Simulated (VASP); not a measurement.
Input of a VASP 6.6.1 run:

File INCAR:

```
ALGO = Normal
EDIFF = 1E-6
ENCUT = 520
GGA = PE
ISIF = 2
ISMEAR = 0
ISPIN = 2
LASPH = True
LCHARG = True
LELF = True
LORBIT = 11
LREAL = False
LVHAR = True
LWAVE = False
MAGMOM = 1 1 1 1
NBANDS = 20
NELM = 150
PREC = Accurate
SIGMA = 0.1
```

File KPOINTS:

```
k-points
0
Gamma
  8 8 2
```

The input POSCAR:

```
C
1.0
    1.2178821200     -2.1472972500      0.0000000000
    1.2178821200      2.1472972500      0.0000000000
    0.0000000000      0.0000000000     12.0268275300
C
4
Direct
    0.9546092200      0.0453907800      0.7644568200
    0.0453907800      0.9546092200      0.2644568200
    0.7109705400      0.2890294600      0.7355431800
    0.2890294600      0.7109705400      0.2355431800
```

Potentials or basis: VASP PAW PBE potentials, release 64 (C).

Run with:

```bash
$ cat potpaw_PBE.64/C/POTCAR > POTCAR
$ mpirun -np 1 vasp_std > vasp.out
```

Problem. Estimate the pressure.

Solution. 39.7 GPa.

Problem. Predict the largest force.

Solution. 28.466 eV/Å.

Problem. Estimate the net moment.

Solution. 0.00 μB per cell.

Stress tensor (GPa, compression positive):
```
 13.85   0.00   0.00
  0.00 102.59   0.00
  0.00   0.00   2.67
```

Caveat: the k points lie up to 0.37 Å⁻¹ apart, too coarse for converged energies and pressures of a metal; this functional lacks dispersion, which binds layers or chains, so the pressure and a relaxed spacing across them are unreliable; forces of over 1 eV/Å act on the atoms, so gaps and moduli don't describe the material at rest.

The PBE single point behind this (4 atoms in its input) needed 3.7 min of wall time on one MPI rank of AMD EPYC 7R13. The host was shared with other jobs.
